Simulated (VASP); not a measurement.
The system is MgS.

```
Mg S
1.0
    -0.08324    2.81955    2.81955
     2.81955   -0.08324    2.81955
     2.81955    2.81955   -0.08324
Mg S
1 1
Direct
  0.99731 0.99731 0.99731
  0.25269 0.25269 0.25269
```

This cell differs from its parent crystal: epitaxial 111 strain +2.5%.

Base run:

```yaml
Program: VASP 6.6.1
Functional: PBE
Potentials_or_basis: VASP PAW PBE potentials, release 64 (Mg, S)
Cutoff: 520 eV
k_mesh: 8 × 8 × 8
Occupations: fermi-dirac, width 0.02 eV
Spin: no spin polarisation
```

Its results: band gap on the k mesh 3.12 eV; pressure -0.9 GPa; largest force 0.008 eV/Å.

Task: The run is repeated on the same cell with these changes: functional from PBE to r2SCAN; occupations from fermi-dirac, width 0.02 eV to gaussian, width 0.01 eV. What comes out?

Result: Band gap on the k mesh 3.78 eV; pressure -2.1 GPa; largest force 0.003 eV/Å.

Caveats: the structure was generated, so it needn't be the stable form of MgS; the PAW data sets were made with another functional, which shifts forces and pressure a little (at least some runs).

A k mesh can miss the band edges.

Wall-clock times with 2 atoms in the input: PBE single point, 53 s; r2SCAN single point, 4.3 min. They ran on one MPI rank of Intel Xeon 8259CL. Launch command: `mpirun -np 1 vasp_std > vasp.out`. The times give a sense of scale, and aren't a controlled comparison. The hosts were shared, so the times are rough.
